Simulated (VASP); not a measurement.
Runs of VASP 6.6.1 on CsBr. The structure is that of space group P4/mmm (No. 123), or close to it. The cells are those of the table. 

| cell | gap on the mesh (eV) | pressure (GPa) |
| --- | --- | --- |
| a = 4.399, b = 4.399, c = 4.069 Å, 2 atoms | 4.23 | 1.1 |
| a = 4.525, b = 4.525, c = 3.846 Å, 2 atoms | 3.79 | 1.1 |
| a = 4.136, b = 4.136, c = 4.602 Å, 2 atoms | (a) | 1.1 |
| a = 4.184, b = 4.184, c = 4.498 Å, 2 atoms | 4.33 | 1.1 |
| a = 4.091, b = 4.091, c = 4.705 Å, 2 atoms | (b) | 1.0 |

Alike in all rows: task single point; level PBE; potentials or basis VASP PAW PBE potentials, release 64 (Cs_sv, Br); no spin polarisation; k mesh 5 × 5 × 5; cutoff (eV) 500; smearing gaussian 0.05 eV.

Question: Fill in the values left out.

Answer: (a) 4.18; (b) 4.00.

Caveats: spin-orbit coupling is left out, which moves the levels of the heavy elements.

A k mesh can miss the band edges, and the runs leave out spin-orbit coupling on Br, Cs.

Time and hardware: 5 timed runs behind this (PBE single point; inputs of 2 atoms) took 18 to 24 s of wall time each (median 22 s), on one MPI rank of Intel Xeon 8259CL. Launch command: `mpirun -np 1 vasp_std > vasp.out`. The hosts were shared with other jobs.
